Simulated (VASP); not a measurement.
Set up this calculation in VASP 6.6.1, as the native input.

- Task: single point
- Functional: PBE
- Dispersion: D3(BJ)
- Potentials or basis: VASP PAW PBE potentials, release 64 (Al, H)
- Cutoff: 400 eV
- k mesh: 2 × 3 × 1
- Occupations: fermi-dirac, width 0.1 eV
- Spin: no spin polarisation
- Dipole correction: no
- Further INCAR settings: ALGO = Normal; EDIFF = 1e-06; NBANDS = 38; NELMDL = -8

The structure of Al16H lies in POSCAR:

```
Al16H
1.0
    8.1000000000      0.0000000000      0.0000000000
    0.0000000000      5.7275650000      0.0000000000
    0.0000000000      0.0000000000     16.2956740000
Al H
16 1
Direct
    0.2500000000      0.2499999564      0.0613659797
    0.7500000000      0.2499999564      0.0613659797
    0.2500000000      0.7500000436      0.0613659797
    0.7500000000      0.7500000436      0.0613659797
    0.0000769136     -0.0053062689      0.1325084805
    0.5001491358      0.0017040400      0.1380567014
    0.0001181481      0.4966922244      0.1369522979
    0.5001338272      0.4996444388      0.1384143424
    0.2505413580      0.2505225170      0.2262648357
    0.7502879012      0.2505233900      0.2262642220
    0.2537914815      0.7507694806      0.2271805388
    0.7471118519      0.7507555130      0.2271794342
    0.0005135802     -0.0022025066      0.2964918788
    0.5005213580      0.0033532574      0.3053629448
    0.0005735802      0.5168777657      0.3033765280
    0.5005011111      0.4978457687      0.3051565710
    1.0004275309      0.3899809081      0.3918437495
```

The input as run:

INCAR

```
ALGO = Normal ; EDIFF = 1E-6
ENCUT = 400 ; GGA = PE
GGA_COMPAT = F ; ISIF = 2
ISMEAR = -1 ; IVDW = 12
LASPH = T ; LCHARG = F
LREAL = F ; LWAVE = F
NBANDS = 38 ; NELM = 120
NELMDL = -8 ; PREC = Accurate
SIGMA = 0.1
```

KPOINTS

```
k-points
0
Gamma
  2 3 1
```

Potentials or basis: VASP PAW PBE potentials, release 64 (Al, H).

Launch:

```bash
$ cat potpaw_PBE.64/Al/POTCAR potpaw_PBE.64/H/POTCAR > POTCAR
$ mpirun -np 1 vasp_std > vasp.out
```

Results of the run:

```yaml
Largest_force: 0.194 eV/Å
Band_gap_on_the_k_mesh: zero (an odd number of electrons rules out a gap without spin polarisation)
Dispersion_energy_per_atom: -0.199 eV
```

Caveat: the k points lie up to 0.39 Å⁻¹ apart, too coarse for converged energies and pressures of a metal; there is no dipole correction, which matters where the two faces differ.

Wall time 2.6 min on 1 thread of Intel Xeon 8481C, on a shared host, peak memory 0.54 GiB.
